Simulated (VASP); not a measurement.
A run of VASP 6.6.1:

INCAR

```
ALGO     = Normal         # electronic algorithm
EDIFF    = 1E-6           # SCF threshold, eV
ENCUT    = 500            # plane-wave cutoff, eV
GGA_COMPAT= False        
ISIF     = 2              # what is computed and relaxed
ISMEAR   = 1              # smearing method
LASPH    = True           # aspherical terms in the spheres
LCHARG   = False          # write CHGCAR
LREAL    = False          # projectors in reciprocal space
LWAVE    = False          # write WAVECAR
NBANDS   = 24             # bands
NELM     = 120            # most SCF steps
PREC     = Accurate       # precision mode
SIGMA    = 0.05           # smearing width, eV
```

Contents of KPOINTS:

```
k-points
0
Gamma
  6 6 4
```

The input POSCAR:

```
TePt
1.0
    4.2016297294      0.0000000000      0.0000000000
   -2.1008148647      3.6387180830      0.0000000000
    0.0000000000      0.0000000000      5.4912541662
Te Pt
2 2
Direct
    0.3333333333      0.6666666667      0.2500000000
    0.6666666667      0.3333333333      0.7500000000
    0.0000000000      0.0000000000      0.0000000000
    0.0000000000      0.0000000000      0.5000000000
```

Potentials or basis: VASP PAW LDA potentials, release 64 (Te, Pt).

Launch:

```console
$ cat potpaw_LDA.64/Te/POTCAR potpaw_LDA.64/Pt/POTCAR > POTCAR
$ mpirun -np 1 vasp_std > vasp.out
```

Hardware: 1 thread of Intel Xeon 8481C, with other jobs on the host.

Estimate the wall time of this run.

Wall time 23 s on 1 thread of Intel Xeon 8481C, with other jobs on the host, peak memory 0.18 GiB. Counts: scf iterations 13, k points 21.
